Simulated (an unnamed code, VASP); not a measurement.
LiHF2 in VASP and in the unnamed code

```
Li H F
1.0
     2.54750   -1.53490    0.00000
     2.54750    1.53490    0.00000
    -2.52694    0.00000    4.20152
Li H F
1 1 2
Cartesian
  0.0000 0.0000 0.0000
  -1.2635 0.0000 2.1008
  -0.8280 0.0000 3.1541
  3.3961 0.0000 1.0474
```

Alike in both runs: task relaxation of cell and atoms; functional LDA; k mesh 10 × 10 × 6; occupations gaussian, width 0.02 eV; no spin polarisation.

|  | VASP | unnamed code |
| --- | --- | --- |
| version | VASP 6.6.1 | unnamed code |
| potentials or method | VASP PAW LDA potentials, release 64 (Li_sv, H, F), cutoff 600 eV | scalar-relativistic, plane waves, PAW |
| valence electrons in the cell | 18 | 18 |

|  | VASP | unnamed code | unnamed code less VASP |
| --- | --- | --- | --- |
| gap on the k mesh at the Fermi level, each at its own relaxed structure (eV) | 8.25 | 8.26 | +0.006 |
| relaxed volume (Å³/atom) | 7.72 | 7.80 | +0.079 |
| relaxed cell length with the largest relative difference (Å) | 2.868 | 2.884 | +0.0157 |

LDA's correlation is that of Perdew and Zunger in VASP and of Perdew and Wang (1992) in the unnamed code.

Noted on VASP's run: the cutoff is short for stress, so the pressure is rough.
